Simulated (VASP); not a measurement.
A run of VASP 6.6.1 is set up as follows.

INCAR

```
PREC = Accurate ; ENCUT = 520
EDIFF = 1E-6 ; ISMEAR = 0
SIGMA = 0.05 ; LREAL = False
LASPH = True ; NELM = 100
ALGO = Normal ; ISIF = 2
LWAVE = False ; LCHARG = True
GGA = PE ; LELF = True
LVHAR = True ; NBANDS = 25
```

Contents of KPOINTS:

```
Automatic mesh
0
Gamma
  10 10 4
```

The input POSCAR:

```
AcSe
1.0
    4.2828666881      0.0000000000      0.0000000000
   -2.1414333441      3.7090713529      0.0000000000
    0.0000000000      0.0000000000      8.0680416985
Ac Se
2 2
Direct
    0.0000000000      0.0000000000      0.0000000000
    0.0000000000      0.0000000000      0.5000000000
    0.3333333333      0.6666666667      0.2500000000
    0.6666666667      0.3333333333      0.7500000000
```

Potentials or basis: VASP PAW PBE potentials, release 64 (Ac, Se).

Launch:

```console
$ cat potpaw_PBE.64/Ac/POTCAR potpaw_PBE.64/Se/POTCAR > POTCAR
$ mpirun -np 1 vasp_std > vasp.out
```

Question: Predict the pressure.

Answer: 0.5 GPa.

Question: Predict the band gap on the k mesh.

Answer: Zero (bands 17 and 18 overlap by 0.92 eV).

Caveat: spin-orbit coupling is left out, which moves the levels of the heavy elements.

Timing: the PBE single point behind this (4 atoms in its input) needed 1.8 min of wall time on one MPI rank of Intel Xeon Platinum 8259CL (Skylake/Cascade Lake). The host was shared with other jobs.
